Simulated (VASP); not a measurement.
# LiH4BrO2 (P-1) in VASP: a series of runs, part 2 of 3

VASP 6.6.1.

### 3 Electric field gradients, PBE (xy shear strain of +4 %)

The input, INCAR:

```
ALGO     = Normal         # electronic algorithm
EDIFF    = 1E-8           # SCF threshold, eV
ENCUT    = 520            # plane-wave cutoff, eV
GGA      = PE             # functional
ISIF     = 2              # what is computed and relaxed
ISMEAR   = -1             # smearing method
LASPH    = True           # aspherical terms in the spheres
LCHARG   = False          # write CHGCAR
LEFG     = True         
LREAL    = Auto         
LWAVE    = False          # write WAVECAR
NBANDS   = 40             # bands
NELM     = 100            # most SCF steps
PREC     = Accurate       # precision mode
SIGMA    = 0.02           # smearing width, eV
```

The input, KPOINTS:

```
k-points
0
Gamma
  5 4 4
```

The input, POSCAR:

```
LiH4BrO2
1.0
    5.3001000000      0.1060020000      0.0000000000
    2.7624624000      5.8770396000      0.0000000000
    0.9409766000      2.7330634000      5.7339000000
Li H Br O
2 8 2 4
Direct
    0.3064018713      0.3853483894      0.4803294589
    0.6935981287      0.6146516106      0.5196705411
    1.0312238502      0.8617992848      0.2778502226
   -0.0312238502      0.1382007152      0.7221497774
    0.7965058181      0.3466190687      0.2816488497
    0.2034941819      0.6533809313      0.7183511503
    0.5848582313      0.6153231198      0.1314196163
    0.4151417687      0.3846768802      0.8685803837
    0.9265350745      0.7656335212      0.1342911759
    0.0734649255      0.2343664788      0.8657088241
    0.2492718304      0.1235761328      0.2284765723
    0.7507281696      0.8764238672      0.7715234277
    0.9842710272      0.7213065247      0.2938519734
    0.0157289728      0.2786934753      0.7061480266
    0.6168213517      0.4780276124      0.2900084671
    0.3831786483      0.5219723876      0.7099915329
```

Potentials or basis: VASP PAW PBE potentials, release 64 (Li_sv, H, Br, O).

On the command line:

```sh
cat potpaw_PBE.64/Li_sv/POTCAR potpaw_PBE.64/H/POTCAR potpaw_PBE.64/Br/POTCAR potpaw_PBE.64/O/POTCAR > POTCAR
mpirun -np 1 vasp_std > vasp.out
```

OUTCAR:

```text
EDIFF = 1E-8
   ENCUT = 520
   GGA = PE
   ISIF = 2
   ISMEAR = -1
   LASPH = True
   LREAL = Auto
   NELM = 100
   PREC = Accurate

 ion  position               nearest neighbor table
   1  0.306  0.385  0.480-  13 2.03  15 2.04  14 2.08  16 2.19
   2  0.694  0.615  0.520-  14 2.03  16 2.04  13 2.08  15 2.19
   3  0.031  0.862  0.278-  13 1.01
   4  0.969  0.138  0.722-  14 1.01
   5  0.797  0.347  0.282-  15 0.97
   6  0.203  0.653  0.718-  16 0.97
   7  0.585  0.615  0.131-  15 0.98
   8  0.415  0.385  0.869-  16 0.98
   9  0.927  0.766  0.134-  13 0.99
  10  0.073  0.234  0.866-  14 0.99
  11  0.249  0.124  0.228-
  12  0.751  0.876  0.772-
  13  0.984  0.721  0.294-   9 0.99   3 1.01   1 2.03   2 2.08
[... 1279 lines left out ...]
  16     -69.149    23.457    45.692   -87.690   -11.274   -69.855
---------------------------------------------------------------------

 Electric field gradients after diagonalization (V/A^2)
 (convention: |V_zz| > |V_xx| > |V_yy|)
----------------------------------------------------------------------
 ion       V_xx      V_yy      V_zz     asymmetry (V_yy - V_xx)/ V_zz
----------------------------------------------------------------------
   1       0.704     0.207    -0.911       0.546
   2       0.704     0.207    -0.911       0.546
   3     -17.199   -12.994    30.193       0.139
   4     -17.199   -12.994    30.193       0.139
   5     -21.851   -17.375    39.226       0.114
   6     -21.851   -17.375    39.226       0.114
[... 8 lines left out ...]
  15     120.430    14.139  -134.569       0.790
  16     120.430    14.139  -134.569       0.790
----------------------------------------------------------------------

           NMR quadrupolar parameters

 Cq : quadrupolar parameter    Cq=e*Q*V_zz/h
 eta: asymmetry parameters     (V_yy - V_xx)/ V_zz
 Q  : nuclear electric quadrupole moment in mb (millibarn)
----------------------------------------------------------------------
 ion       Cq(MHz)       eta       Q (mb)
----------------------------------------------------------------------
   1      -0.002       0.546       1.000
   2      -0.002       0.546       1.000
   3       0.073       0.139       1.000
   4       0.073       0.139       1.000
   5       0.095       0.114       1.000
   6       0.095       0.114       1.000
[... 8 lines left out ...]
  15      -0.325       0.790       1.000
  16      -0.325       0.790       1.000
----------------------------------------------------------------------
```

Wall time 15 min (1 thread of AMD EPYC 7R13, shared host); peak memory 0.36 GiB.

Results:

- Free energy: -72.9269 eV
- Largest force: 0.949 eV/Å
- Band gap on the k mesh: 4.45 eV
- Largest electric field gradient by atom: Li -0.9; H +30.2, +39.2, +36.9, +34.0 (each value once); Br +41.2; O -140.0, -134.6 (each value once) V/Å²

Forces in eV/Å, atoms in the order of the input:
```
Li   0.064 -0.005  0.022
Li  -0.064  0.005 -0.022
H   -0.437 -0.527  0.053
H    0.437  0.527 -0.053
H    0.567 -0.761  0.016
H   -0.567  0.761 -0.016
H   -0.041  0.073 -0.024
H    0.041 -0.073  0.024
H    0.009  0.028 -0.001
H   -0.009 -0.028  0.001
Br   0.004 -0.107 -0.018
Br  -0.004  0.107  0.018
O    0.417  0.543 -0.077
O   -0.417 -0.543  0.077
O   -0.536  0.735  0.001
O    0.536 -0.735 -0.001
```

Electric field gradients, principal values (V/Å²):
```
 atom    least   middle  greatest (by size)
 1 Li    0.207    0.704              -0.911
 2 Li    0.207    0.704              -0.911
  3 H  -12.994  -17.199              30.193
  4 H  -12.994  -17.199              30.193
  5 H  -17.375  -21.851              39.226
  6 H  -17.375  -21.851              39.226
  7 H  -16.515  -20.396              36.911
  8 H  -16.515  -20.396              36.911
  9 H  -14.777  -19.248              34.025
 10 H  -14.777  -19.248              34.025
11 Br   -1.707  -39.492              41.200
12 Br   -1.707  -39.492              41.200
 13 O   16.733  123.306            -140.039
 14 O   16.733  123.306            -140.039
 15 O   14.139  120.430            -134.569
 16 O   14.139  120.430            -134.569
```

Caveat: the cell differs from its parent crystal (xy shear strain of +4 %); without QUAD_EFG the Cq values of the log hold for a quadrupole moment of 1 mb, not for the nuclei.

### 4 Electric field gradients, PBE (x stretched by +2 %)

The input, INCAR:

```
SYSTEM = LiH4BrO2
ALGO = Normal
EDIFF = 1E-8
ENCUT = 520
GGA = PE
ISIF = 2
ISMEAR = -1
LASPH = .TRUE.
LCHARG = .FALSE.
LEFG = .TRUE.
LREAL = Auto
LWAVE = .FALSE.
NBANDS = 40
NELM = 80
PREC = Accurate
SIGMA = 0.02
```

The input, KPOINTS:

```
k-points
0
G
  5 4 4
  0 0 0
```

POSCAR, as its differences from that of step 3:

```diff
@@ -2,5 +2,5 @@
 1.0
-    5.3001000000      0.1060020000      0.0000000000
-    2.7624624000      5.8770396000      0.0000000000
-    0.9409766000      2.7330634000      5.7339000000
+    5.4061020000      0.0000000000      0.0000000000
+    2.6988996000      5.8241200000      0.0000000000
+    0.9044034000      2.7153300000      5.7339000000
 Li H Br O
```

Potentials or basis: VASP PAW PBE potentials, release 64 (Li_sv, H, Br, O).

On the command line:

```sh
cat potpaw_PBE.64/Li_sv/POTCAR potpaw_PBE.64/H/POTCAR potpaw_PBE.64/Br/POTCAR potpaw_PBE.64/O/POTCAR > POTCAR
mpirun -np 1 vasp_std > vasp.out
```

OUTCAR:

```text
SYSTEM = LiH4BrO2
   EDIFF = 1E-8
   ENCUT = 520
   GGA = PE
   ISIF = 2
   ISMEAR = -1
   LASPH = .TRUE.
   LREAL = Auto
   NELM = 80
   PREC = Accurate

 ion  position               nearest neighbor table
   1  0.306  0.385  0.480-  13 2.06  15 2.07  14 2.10  16 2.18
   2  0.694  0.615  0.520-  14 2.06  16 2.07  13 2.10  15 2.18
   3  0.031  0.862  0.278-  13 1.00
   4  0.969  0.138  0.722-  14 1.00
   5  0.797  0.347  0.282-  15 1.00
   6  0.203  0.653  0.718-  16 1.00
   7  0.585  0.615  0.131-  15 0.98
   8  0.415  0.385  0.869-  16 0.98
   9  0.927  0.766  0.134-  13 0.99
  10  0.073  0.234  0.866-  14 0.99
  11  0.249  0.124  0.228-
  12  0.751  0.876  0.772-
  13  0.984  0.721  0.294-   9 0.99   3 1.00   1 2.06   2 2.10
  14  0.016  0.279  0.706-  10 0.99   4 1.00   2 2.06   1 2.10
  15  0.617  0.478  0.290-   7 0.98   5 1.00   1 2.07   2 2.18
  16  0.383  0.522  0.710-   8 0.98   6 1.00   2 2.07   1 2.18

  LATTYP: Found a triclinic cell.
 ALAT       =    12.5605759876
 B/A-ratio  =     0.5113271278
 C/A-ratio  =     0.9162811300
 COS(alpha) =     0.0015977714
 COS(beta)  =     0.4760094264
[... 1243 lines left out ...]

  FREE ENERGIE OF THE ION-ELECTRON SYSTEM (eV)
  ---------------------------------------------------
  free  energy   TOTEN  =       -72.9911217002 eV

  energy  without entropy=      -72.9911217002  energy(sigma->0) =      -72.99112170

 Electric field gradients (V/A^2)
---------------------------------------------------------------------
 ion       V_xx      V_yy      V_zz      V_xy      V_xz      V_yz
---------------------------------------------------------------------
   1      -0.480     0.622    -0.143     0.017     0.510     0.100
   2      -0.480     0.622    -0.143     0.017     0.510     0.100
   3       1.166    13.046   -14.212    24.877    -1.481    -3.198
   4       1.166    13.046   -14.212    24.877    -1.481    -3.198
   5      -0.006    14.432   -14.427   -24.205    -1.291     0.158
   6      -0.006    14.432   -14.427   -24.205    -1.291     0.158
[... 8 lines left out ...]
  15     -65.228    22.654    42.574   -95.066   -10.832   -68.508
  16     -65.228    22.654    42.574   -95.066   -10.832   -68.508
---------------------------------------------------------------------

 Electric field gradients after diagonalization (V/A^2)
 (convention: |V_zz| > |V_xx| > |V_yy|)
----------------------------------------------------------------------
 ion       V_xx      V_yy      V_zz     asymmetry (V_yy - V_xx)/ V_zz
----------------------------------------------------------------------
   1       0.644     0.206    -0.849       0.516
   2       0.644     0.206    -0.849       0.516
   3     -18.630   -14.302    32.932       0.131
   4     -18.630   -14.302    32.932       0.131
   5     -18.276   -14.213    32.490       0.125
   6     -18.276   -14.213    32.490       0.125
[... 8 lines left out ...]
  15     121.626    16.929  -138.555       0.756
  16     121.626    16.929  -138.555       0.756
----------------------------------------------------------------------

           NMR quadrupolar parameters

 Cq : quadrupolar parameter    Cq=e*Q*V_zz/h
 eta: asymmetry parameters     (V_yy - V_xx)/ V_zz
 Q  : nuclear electric quadrupole moment in mb (millibarn)
----------------------------------------------------------------------
 ion       Cq(MHz)       eta       Q (mb)
----------------------------------------------------------------------
   1      -0.002       0.516       1.000
   2      -0.002       0.516       1.000
   3       0.080       0.131       1.000
   4       0.080       0.131       1.000
   5       0.079       0.125       1.000
   6       0.079       0.125       1.000
[... 8 lines left out ...]
  15      -0.335       0.756       1.000
  16      -0.335       0.756       1.000
----------------------------------------------------------------------
```

OSZICAR:

```text
N       E                     dE             d eps       ncg     rms          rms(c)
DAV:   1     0.343378268151E+03    0.34338E+03   -0.23932E+04  3360   0.121E+03
DAV:   2    -0.412186942575E+02   -0.38460E+03   -0.36870E+03  3960   0.285E+02
DAV:   3    -0.773596838021E+02   -0.36141E+02   -0.35967E+02  4808   0.879E+01
DAV:   4    -0.794871855935E+02   -0.21275E+01   -0.21161E+01  6168   0.156E+01
DAV:   5    -0.796466223755E+02   -0.15944E+00   -0.15943E+00  4664   0.271E+00    0.153E+01
DAV:   6    -0.731493820672E+02    0.64972E+01   -0.19892E+01  4104   0.213E+01    0.590E+00
DAV:   7    -0.730733448558E+02    0.76037E-01   -0.14418E+00  4704   0.500E+00    0.391E+00
DAV:   8    -0.730036473423E+02    0.69698E-01   -0.43059E-01  4272   0.343E+00    0.937E-01
DAV:   9    -0.729864023249E+02    0.17245E-01   -0.81839E-02  4472   0.152E+00    0.244E-01
DAV:  10    -0.729900014471E+02   -0.35991E-02   -0.78189E-03  4000   0.410E-01    0.890E-02
DAV:  11    -0.729908058357E+02   -0.80439E-03   -0.88590E-04  4712   0.122E-01    0.518E-02
DAV:  12    -0.729911013123E+02   -0.29548E-03   -0.29788E-04  3856   0.816E-02    0.976E-03
DAV:  13    -0.729911174179E+02   -0.16106E-04   -0.27121E-05  5048   0.221E-02    0.598E-03
DAV:  14    -0.729911214177E+02   -0.39998E-05   -0.52143E-06  3952   0.116E-02    0.163E-03
DAV:  15    -0.729911216927E+02   -0.27506E-06   -0.33838E-07  4856   0.308E-03    0.805E-04
DAV:  16    -0.729911217289E+02   -0.36185E-07   -0.74636E-08  3704   0.133E-03    0.330E-04
DAV:  17    -0.729911217087E+02    0.20274E-07   -0.76105E-09  3392   0.522E-04    0.173E-04
DAV:  18    -0.729911217002E+02    0.84210E-08   -0.24954E-09  2856   0.276E-04
   1 F= -.72991122E+02 E0= -.72991122E+02  d E =-.134036E-11
```

stdout:

```text
POSCAR found type information on POSCAR LiH BrO
 POSCAR found :  4 types and      16 ions
 scaLAPACK will be used
 LDA part: xc-table for (Slater+PW92), standard interpolation
 POSCAR, INCAR and KPOINTS ok, starting setup
 FFT: planning ... GRIDC
 FFT: planning ... GRID_SOFT
 FFT: planning ... GRID
 WAVECAR not read
 entering main loop
ion   1
     0.0000222    -0.0534812    -0.0655680     0.0444206    -0.2066463     0.2038402
     0.0000306    -0.0534812    -0.0655680     0.0444206    -0.2066463     0.2038402
     0.0000422    -0.0534812    -0.0655680     0.0444206    -0.2066463     0.2038402
     0.0000581    -0.0534812    -0.0655680     0.0444206    -0.2066463     0.2038402

     0.0000222    -0.0600624    -0.0736366     0.0498868    -0.2320755     0.2289241
     0.0000306    -0.0600624    -0.0736366     0.0498868    -0.2320755     0.2289241
     0.0000422    -0.0600624    -0.0736366     0.0498868    -0.2320755     0.2289241
     0.0000581    -0.0600624    -0.0736366     0.0498868    -0.2320755     0.2289241
[... 106 lines left out ...]
     0.0000501   -16.9153762    -2.2328867     3.6397641    -3.3635669   -29.0936761
     0.0000689   -16.9149391    -2.2328276     3.6396698    -3.3634806   -29.0929078
     0.0000949   -16.9142327    -2.2327319     3.6395174    -3.3633412   -29.0916643
     0.0001307   -16.9130965    -2.2325780     3.6392722    -3.3631175   -29.0896617

ion  12
     0.0000501    -0.2503831    -0.0326703     0.0593931    -0
```

It took 11 min on 1 thread of AMD EPYC 7R13, shared host; peak memory 0.37 GiB.

Results:

- Free energy: -72.9911 eV
- Largest force: 0.274 eV/Å
- Band gap on the k mesh: 4.42 eV
- Largest electric field gradient by atom: Li -0.8; H +32.9, +32.5, +37.1, +34.1 (each value once); Br +39.5; O -136.7, -138.6 (each value once) V/Å²

Forces on the atoms (eV/Å):
```
Li   0.006  0.018 -0.006
Li  -0.006 -0.018  0.006
H   -0.158 -0.178  0.026
H    0.158  0.178 -0.026
H   -0.145  0.156  0.045
H    0.145 -0.156 -0.045
H   -0.003  0.066 -0.076
H    0.003 -0.066  0.076
H    0.006 -0.004  0.002
H   -0.006  0.004 -0.002
Br  -0.039 -0.001  0.002
Br   0.039  0.001 -0.002
O    0.157  0.180 -0.023
O   -0.157 -0.180  0.023
O    0.160 -0.218  0.044
O   -0.160  0.218 -0.044
```

Electric field gradients, principal values (V/Å²):
```tsv
atom	least	middle	greatest (by size)
1 Li	0.206	0.644	-0.849
2 Li	0.206	0.644	-0.849
3 H	-14.302	-18.630	32.932
4 H	-14.302	-18.630	32.932
5 H	-14.213	-18.276	32.490
6 H	-14.213	-18.276	32.490
7 H	-16.606	-20.528	37.134
8 H	-16.606	-20.528	37.134
9 H	-14.843	-19.257	34.100
10 H	-14.843	-19.257	34.100
11 Br	-4.933	-34.556	39.489
12 Br	-4.933	-34.556	39.489
13 O	15.122	121.573	-136.695
14 O	15.122	121.573	-136.695
15 O	16.929	121.626	-138.555
16 O	16.929	121.626	-138.555
```

Caveat: the cell differs from its parent crystal (x stretched by +2 %); without QUAD_EFG the Cq values of the log hold for a quadrupole moment of 1 mb, not for the nuclei.

(Continued in part 3 of 3.)
